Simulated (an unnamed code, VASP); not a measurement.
**KI: VASP beside the unnamed code**

Contents of INCAR:

```
SYSTEM = KI
  PREC = Accurate
  ENCUT = 520
  EDIFF = 1E-7
  ISMEAR = 0
  SIGMA = 0.05
  LREAL = .FALSE.
  LASPH = .TRUE.
  NELM = 80
  ALGO = Normal
  ISIF = 2
  LWAVE = .FALSE.
  LCHARG = .FALSE.
  GGA = PE
  NBANDS = 15
```

File KPOINTS:

```
regular mesh
0
G
  6 6 6
  0 0 0
```

The input POSCAR:

```
KI
1.0
    4.1624607602      0.0000000000      0.0000000000
    0.0000000000      4.1624607602      0.0000000000
    0.0000000000      0.0000000000      4.4199325598
K I
1 1
Direct
    0.0000000000      0.0000000000      0.0000000000
    0.5000000000      0.5000000000      0.5000000000
```

Input for the unnamed code:

```yaml
crystal:
  lattice:
    - [4.1624607602, 0.0, 0.0]
    - [0.0, 4.1624607602, 0.0]
    - [0.0, 0.0, 4.4199325598]
  atoms:
    - { symbol: K, position: [0.0, 0.0, 0.0] }
    - { symbol: I, position: [0.5, 0.5, 0.5] }
basis:
  ecutwfc: 420
kpoints:
  mp_grid: { grid: [6, 6, 6] }
hamiltonian:
  xc: pbe
scf:
  occupations: { method: gaussian, width: 0.05 }
output:
  forces: true
  stress: true
  eigenvalues: true
```

Change from the starting cell: strain -0.030 along x and y, +0.030 along z, atoms carried along.

Alike in both runs: task single point; functional PBE; k mesh 6 × 6 × 6; occupations gaussian, width 0.05 eV; no spin polarisation.

```csv
,VASP,unnamed code
version,VASP 6.6.1,unnamed code
potentials or method,"VASP PAW PBE potentials, release 64 (K_sv, I)","scalar-relativistic, plane waves, PAW"
plane-wave cutoff (eV),520,420
valence electrons in the cell,16,26
```

|  | VASP | unnamed code | unnamed code less VASP |
| --- | --- | --- | --- |
| gap on the k mesh at the Fermi level (eV) | 3.23 | 3.23 | +0.004 |
| least direct gap on the mesh (eV) | 3.58 | 3.58 | +0.003 |
| pressure (GPa) | 1.0 | 1.0 | -0.03 |
| traceless stress, the component that is largest in VASP (GPa) | -1.24 | -1.24 | -0.003 |

VASP's potentials hold 16 valence electrons a cell and the unnamed code's 26, so a difference there can come from the potentials and not from the codes.

Neither program's run includes spin-orbit coupling.

Cost of the runs:

- unnamed code: 3.3 s of wall time on 1 thread (processor not recorded), started by `dft run input.yaml --threads 1 --pin off --max-ram 1228MiB --backend cpu --events-out ev --progress --plain --runs-dir out`.

Each time is that of a single run on a host shared with other jobs, which can slow it. A run may also have computed things that aren't shown. The unnamed code was a development build.
